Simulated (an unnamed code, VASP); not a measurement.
# Zr3Ag: VASP beside the unnamed code

File INCAR:

```
SYSTEM = Zr3Ag
PREC = Accurate ; ENCUT = 520
EDIFF = 1E-6 ; ISMEAR = -1
SIGMA = 0.05 ; LREAL = .FALSE.
LASPH = .TRUE. ; NELM = 60
ALGO = Normal ; ISIF = 2
LWAVE = .FALSE. ; LCHARG = .TRUE.
GGA = CA ; LELF = .TRUE.
LVHAR = .TRUE. ; NBANDS = 32
```

The input KPOINTS:

```
Automatic mesh
0
G
  7 7 8
  0 0 0
```

POSCAR

```
Zr3Ag
1.0
    4.6555521472      0.0000000000      0.0000000000
    0.0000000000      4.6555521472      0.0000000000
    0.0000000000      0.0000000000      4.0641767102
Zr Ag
3 1
Direct
    0.5000000000      0.5000000000      0.0000000000
    0.0000000000      0.5000000000      0.5000000000
    0.5000000000      0.0000000000      0.5000000000
    0.0000000000      0.0000000000      0.0000000000
```

Input for the unnamed code:

```yaml
crystal:
  lattice:
    - [4.6555521472, 0.0, 0.0]
    - [0.0, 4.6555521472, 0.0]
    - [0.0, 0.0, 4.0641767102]
  atoms:
    - { symbol: Zr, position: [0.5, 0.5, 0.0] }
    - { symbol: Zr, position: [0.0, 0.5, 0.5] }
    - { symbol: Zr, position: [0.5, 0.0, 0.5] }
    - { symbol: Ag, position: [0.0, 0.0, 0.0] }
kpoints:
  mp_grid: { grid: [7, 7, 8] }
  band_path:
    path:
      - [0.0, 0.0, 0.0]
      - [0.0, 0.5, 0.0]
      - [0.5, 0.5, 0.0]
      - [0.0, 0.0, 0.0]
      - [0.0, 0.0, 0.5]
      - [0.0, 0.5, 0.5]
      - [0.5, 0.5, 0.5]
      - [0.0, 0.0, 0.5]
      - [0.0, 0.5, 0.0]
    npoints: 5
scf:
  occupations: { method: fermi_dirac, width: 0.05 }
hamiltonian:
  xc: lda
  pseudopotentials: { kind: all_electron, lapw: { basis_error: 0.001 } }
output:
  forces: true
  stress: true
  eigenvalues: true
```

Change from the starting cell: volume scaled by 1.06.

Alike in both runs: task single point; functional LDA; k mesh 7 × 7 × 8; occupations fermi-dirac, width 0.05 eV; no spin polarisation.

```csv
,VASP,unnamed code
version,VASP 6.6.1,unnamed code
potentials or method,"VASP PAW LDA potentials, release 64 (Zr_sv, Ag), cutoff 520 eV","all-electron LAPW, scalar-relativistic"
```

|  | VASP | unnamed code | unnamed code less VASP |
| --- | --- | --- | --- |
| pressure (GPa) | -9.7 | -9.8 | -0.11 |
| traceless stress, the component that is largest in VASP (GPa) | 1.60 | 1.62 | +0.019 |

LDA's correlation is that of Perdew and Zunger in VASP and of Perdew and Wang (1992) in the unnamed code. The unnamed code ran all-electron here, and VASP with PAW potentials.

Cost of the runs:

- unnamed code: 40 s of wall time on 1 thread of an Intel Xeon 6975P-C (Granite Rapids), started by `dft run input.yaml --threads 1 --pin off --max-ram 4096MiB --backend cpu --events-out ev --progress --plain --runs-dir out`.

Each time is that of a single run on a host shared with other jobs, which can slow it. A run may also have computed things that aren't shown. The unnamed code was a development build. These times show the scale of the cost.
